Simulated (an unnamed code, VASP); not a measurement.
**MnSb in VASP and in the unnamed code**

```
Sb Mn
1.0
     4.15000    0.00000    0.00000
    -2.07500    3.59401    0.00000
     0.00000    0.00000    5.78000
Sb Mn
2 2
Direct
  0.66667 0.33333 0.75000
  0.33333 0.66667 0.25000
  0.00000 0.00000 0.50000
  0.00000 0.00000 0.00000
```

Alike in both runs: task single point; functional PBE; k mesh 6 × 6 × 4; occupations fermi-dirac, width 0.05 eV; collinear spin; fixed moment 2 μB.

```csv
,VASP,unnamed code
version,VASP 6.6.1,unnamed code
potentials or method,"VASP PAW PBE potentials, release 64 (Sb_d_GW, Mn_sv)",unnamed-code PAW
plane-wave cutoff (eV),680,420
valence electrons in the cell,60,60
```

The unnamed code gave:

```
pressure (GPa)                                                : -14.1
traceless stress, the component that is largest in VASP (GPa) : -2.71
net moment per atom (μB)                                      : 0.50
size of the moment on the site where the two differ most (μB) : 1.16
```

**Question.** Which values does VASP return?

**Answer.** Pressure (GPa): -14.3; traceless stress, the component that is largest in VASP (GPa): -2.73; net moment per atom (μB): 0.50; size of the moment on the site where the two differ most (μB): 1.10.

Site moments also hang on the region over which each program counts them. The functional is the same, so the differences come from potentials, cutoffs and numerics.

Neither program's run includes spin-orbit coupling.

How long it took:

|  | VASP | unnamed code |
| --- | --- | --- |
| wall time | not given | 5.9 s |
| run on | 1 core | 2 threads |
| processor | Intel Xeon Platinum 8375C (Ice Lake) | Arm Neoverse V2 |
| launch command | `mpirun -np 1 vasp_std > vasp.out` | `dft run input.yaml --threads 2 --pin off --max-ram 5632MiB --backend cpu --events-out ev --progress --plain --runs-dir out` |

Each time is that of a single run on a host shared with other jobs, which can slow it. A time includes anything else that the run computed. The unnamed code was a development build.
